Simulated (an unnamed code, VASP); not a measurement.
FeNi3 in VASP and in the unnamed code

The input INCAR:

```
SYSTEM = FeNi3
  PREC = Accurate
  ENCUT = 690
  EDIFF = 1E-6
  ISMEAR = -1
  SIGMA = 0.05
  LREAL = .False.
  LASPH = .True.
  NELM = 200
  ALGO = Normal
  ISIF = 2
  LWAVE = .False.
  LCHARG = .False.
  ISPIN = 2
  MAGMOM = 1 1 1 3
  LORBIT = 11
  LMAXMIX = 4
  GGA = PE
  NBANDS = 47
  GGA_COMPAT = .False.
```

File KPOINTS:

```
regular mesh
0
Gamma
  8 8 8
  0 0 0
```

The input POSCAR:

```
FeNi3
1.0
    3.5684775054      0.0000000000      0.0000000000
    0.0000000000      3.5684775054      0.0000000000
    0.0000000000      0.0000000000      3.5684775054
Ni Fe
3 1
Direct
    0.5000000000      0.5000000000      0.0000000000
    0.5000000000      0.0000000000      0.5000000000
    0.0000000000      0.5000000000      0.5000000000
    0.0000000000      0.0000000000      0.0000000000
```

File input.yaml:

```yaml
crystal:
  lattice:
    - [3.5684775054, 0.0, 0.0]
    - [0.0, 3.5684775054, 0.0]
    - [0.0, 0.0, 3.5684775054]
  atoms:
    - { symbol: Ni, position: [0.5, 0.5, 0.0], spin: 1.0 }
    - { symbol: Ni, position: [0.5, 0.0, 0.5], spin: 1.0 }
    - { symbol: Ni, position: [0.0, 0.5, 0.5], spin: 1.0 }
    - { symbol: Fe, position: [0.0, 0.0, 0.0], spin: 3.0 }
hamiltonian:
  xc: pbe
  pseudopotentials: { kind: paw }
magnetization:
  spin_polarized: true
kpoints:
  mp_grid: { grid: [8, 8, 8] }
scf:
  occupations: { method: fermi_dirac, width: 0.05 }
output:
  forces: true
  stress: true
  eigenvalues: true
```

Alike in both runs: task single point; functional PBE; k mesh 8 × 8 × 8; occupations fermi-dirac, width 0.05 eV; collinear spin.

```csv
,VASP,unnamed code
version,VASP 6.6.1,unnamed code
potentials or method,"VASP PAW PBE potentials, release 64 (Ni_sv_GW, Fe_sv)",unnamed-code PAW
plane-wave cutoff (eV),690,420
valence electrons in the cell,70,70
```

|  | VASP | unnamed code | unnamed code less VASP |
| --- | --- | --- | --- |
| gap on the k mesh at the Fermi level (eV) | none | none | - |
| pressure (GPa) | -4.6 | -3.6 | +1.00 |
| net moment per atom (μB) | 1.24 | 1.24 | 0.000 |
| size of the moment on the site where the two differ most (μB) | 2.86 | 2.96 | +0.095 |

Site moments also hang on the region over which each program counts them. A gap of «none» marks a metal or a gap that the smearing closes.

Cost of the runs:

- unnamed code: 8.6 s of wall time on 2 threads of an Arm Neoverse V1, started by `dft run input.yaml --threads 2 --pin off --max-ram 5120MiB --backend cpu --events-out ev --progress --plain --runs-dir out`.

Each run was timed once on a shared host, so it is rough. A time includes anything else that the run computed. The unnamed code was a development build.
